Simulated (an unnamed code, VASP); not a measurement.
## BaZrS3 in VASP and in the unnamed code

INCAR

```
SYSTEM = BaZrS3
  PREC = Accurate
  ENCUT = 500
  EDIFF = 1E-6
  ISMEAR = 0
  SIGMA = 0.02
  LREAL = .False.
  LASPH = .True.
  NELM = 120
  ALGO = Normal
  ISIF = 2
  LWAVE = .False.
  LCHARG = .True.
  GGA = PE
  LVHAR = .True.
  NBANDS = 96
  GGA_COMPAT = .False.
  KPAR = 4
```

Contents of KPOINTS:

```
regular mesh
0
Gamma
  4 4 4
  0 0 0
```

The input POSCAR:

```
BaZrS3
1.0
    7.1629349776      0.0000000000      0.0000000000
    0.0000000000     10.0302164411      0.0000000000
    0.0000000000      0.0000000000      7.0308119456
Ba Zr S
4 4 12
Direct
    0.0513925610      0.2500000000      0.0111589351
    0.4486074390      0.7500000000      0.5111589351
    0.5513925610      0.2500000000      0.4888410649
    0.9486074390      0.7500000000      0.9888410649
    0.0000000000      0.0000000000      0.5000000000
    0.5000000000      0.0000000000      0.0000000000
    0.5000000000      0.5000000000      0.0000000000
    0.0000000000      0.5000000000      0.5000000000
    0.9929389020      0.2500000000      0.5649314192
    0.5070610980      0.7500000000      0.0649314192
    0.4929389020      0.2500000000      0.9350685808
    0.0070610980      0.7500000000      0.4350685808
    0.2102229344      0.9658681325      0.7899512706
    0.2897770656      0.0341318675      0.2899512706
    0.7102229344      0.5341318675      0.7100487294
    0.7897770656      0.4658681325      0.2100487294
    0.7897770656      0.0341318675      0.2100487294
    0.7102229344      0.9658681325      0.7100487294
    0.2897770656      0.4658681325      0.2899512706
    0.2102229344      0.5341318675      0.7899512706
```

Input for the unnamed code:

```yaml
crystal:
  lattice:
    - [7.1629349776, 0.0, 0.0]
    - [0.0, 10.0302164411, 0.0]
    - [0.0, 0.0, 7.0308119456]
  atoms:
    - { symbol: Ba, position: [0.051392561, 0.25, 0.0111589351] }
    - { symbol: Ba, position: [0.448607439, 0.75, 0.5111589351] }
    - { symbol: Ba, position: [0.551392561, 0.25, 0.4888410649] }
    - { symbol: Ba, position: [0.948607439, 0.75, 0.9888410649] }
    - { symbol: Zr, position: [0.0, 0.0, 0.5] }
    - { symbol: Zr, position: [0.5, 0.0, 0.0] }
    - { symbol: Zr, position: [0.5, 0.5, 0.0] }
    - { symbol: Zr, position: [0.0, 0.5, 0.5] }
    - { symbol: S, position: [0.992938902, 0.25, 0.5649314192] }
    - { symbol: S, position: [0.507061098, 0.75, 0.0649314192] }
    - { symbol: S, position: [0.492938902, 0.25, 0.9350685808] }
    - { symbol: S, position: [0.007061098, 0.75, 0.4350685808] }
    - { symbol: S, position: [0.2102229344, 0.9658681325, 0.7899512706] }
    - { symbol: S, position: [0.2897770656, 0.0341318675, 0.2899512706] }
    - { symbol: S, position: [0.7102229344, 0.5341318675, 0.7100487294] }
    - { symbol: S, position: [0.7897770656, 0.4658681325, 0.2100487294] }
    - { symbol: S, position: [0.7897770656, 0.0341318675, 0.2100487294] }
    - { symbol: S, position: [0.7102229344, 0.9658681325, 0.7100487294] }
    - { symbol: S, position: [0.2897770656, 0.4658681325, 0.2899512706] }
    - { symbol: S, position: [0.2102229344, 0.5341318675, 0.7899512706] }
basis:
  ecutwfc: 420
kpoints:
  mp_grid: { grid: [4, 4, 4] }
  band_path:
    path:
      - [[0.0, 0.0, 0.0], [0.5, 0.0, 0.0], [0.5, 0.5, 0.0], [0.0, 0.5, 0.0], [0.0, 0.0, 0.0], [0.0, 0.0, 0.5], [0.5, 0.0, 0.5], [0.5, 0.5, 0.5], [0.0, 0.5, 0.5], [0.0, 0.0, 0.5]]
      - [[0.5, 0.0, 0.0], [0.5, 0.0, 0.5]]
      - [[0.0, 0.5, 0.0], [0.0, 0.5, 0.5]]
      - [[0.5, 0.5, 0.0], [0.5, 0.5, 0.5]]
    npoints: 10
hamiltonian:
  xc: pbe
scf:
  occupations: { method: gaussian, width: 0.02 }
  n_extra_bands: 50
output:
  forces: true
  stress: true
  eigenvalues: true
  populations: true
  dos: { projected: true, de: 0.02, nscf_kmesh: { grid: [6, 6, 6] } }
  bader: false
  write_density: true
  write_potential: true
  elf: true
  volumetric_format: npy
```

Alike in both runs: task single point; functional PBE; k mesh 4 × 4 × 4; occupations gaussian, width 0.02 eV; no spin polarisation.

|  | VASP | unnamed code |
| --- | --- | --- |
| version | VASP 6.6.1 | unnamed code |
| potentials or method | VASP PAW PBE potentials, release 64 (Ba_sv, Zr_sv, S) | scalar-relativistic, plane waves, PAW |
| plane-wave cutoff (eV) | 500 | 420 |
| valence electrons in the cell | 160 | 160 |

|  | VASP | unnamed code | unnamed code less VASP |
| --- | --- | --- | --- |
| gap on the k mesh at the Fermi level (eV) | 1.06 | 1.06 | 0.000 |
| least direct gap on the mesh (eV) | 1.06 | 1.06 | 0.000 |
| pressure (GPa) | 0.3 | 0.0 | -0.33 |
| rms of the force components (eV/Å) | 0.015 | 0.001 | -0.0140 |

Atom by atom the forces differ by 0.015 eV/Å (rms over components). The functional is the same, so the differences come from potentials, cutoffs and numerics.

Neither program's run includes spin-orbit coupling.

Time and hardware:

|  | VASP | unnamed code |
| --- | --- | --- |
| wall time | not given | 84 s |
| run on | 4 cores (one MPI rank each) | 8 threads |
| processor | Intel Xeon 6975P-C (Granite Rapids) | Intel Xeon Platinum 8259CL (Skylake/Cascade Lake) |
| launch command | `mpirun -np 4 vasp_std > vasp.out` | `dft run input.yaml --threads 8 --pin off --max-ram 22528MiB --backend cpu --events-out ev --progress --plain --runs-dir out` |

Each run was timed once on a host shared with other jobs, which can slow it. A run may also have computed things that aren't shown. The unnamed code was a development build.
